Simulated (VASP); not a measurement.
Crystal: BaFeO3.

```
Fe O Ba
1.0
     3.86616    0.00000    0.00000
     0.00000    3.86616    0.00000
     0.00000    0.00000    3.86616
Fe O Ba
1 3 1
Direct
  0.00000 0.00000 0.00000
  0.50000 0.00000 0.00000
  0.00000 0.50000 0.00000
  0.00000 0.00000 0.50000
  0.50000 0.50000 0.50000
```

```yaml
Program: VASP 6.6.1
Task: relaxation of cell and atoms
Functional: PBEsol
Potentials_or_basis: VASP PAW PBE potentials, release 64 (Fe, O, Ba_sv)
Cutoff: 600 eV
k_mesh: 6 × 6 × 6
Occupations: fermi-dirac, width 0.0825 eV
Spin: collinear spin, ferromagnetic start
Starting_moments: "[4.0, 0.0, 0.0, 0.0, 0.0] μB"
Hubbard_terms: Fe d U = 2.9 eV
```

At the start: pressure 9.5 GPa; volume 11.56 Å³/atom.

Question: Where does the relaxation end?

Answer: Over 3 steps the energy falls by 18.5 meV/atom and the volume is 12.22 Å³/atom (+5.7 %); space group Pm-3m (No. 221, to 0.1 Å) before and after; moment 4.08 μB per cell.

Step by step:
```tsv
step	energy change (eV)	largest force (eV/Å)	pressure (GPa)	volume (Å³)
1	0.0000	0.0000	9.54	57.79
2	-0.0443	0.0000	-5.60	63.73
3	-0.0924	0.0000	0.03	61.10
```

Final structure:
```yaml
crystal:
  lattice:
    - [3.93868, 0.00000, 0.00000]
    - [0.00000, 3.93868, 0.00000]
    - [0.00000, 0.00000, 3.93868]
  atoms:
    - { symbol: Fe, position: [0.00000, 0.00000, 0.00000] }
    - { symbol: O, position: [0.50000, 0.00000, 0.00000] }
    - { symbol: O, position: [0.00000, 0.50000, 0.00000] }
    - { symbol: O, position: [0.00000, 0.00000, 0.50000] }
    - { symbol: Ba, position: [0.50000, 0.50000, 0.50000] }
```

Caveat: the PAW data sets were made with another functional, which shifts forces and pressure a little; a cell with one magnetic atom can't hold antiferromagnetic order, which such compounds often take.

A run of the PBEsol+U cell relaxation behind this (5 atoms in its input) took 70 s of wall time on one MPI rank of Intel Xeon 6975P-C (Granite Rapids). The command was `mpirun -np 1 vasp_std > vasp.out`. The host was shared with other jobs, which can slow a run.
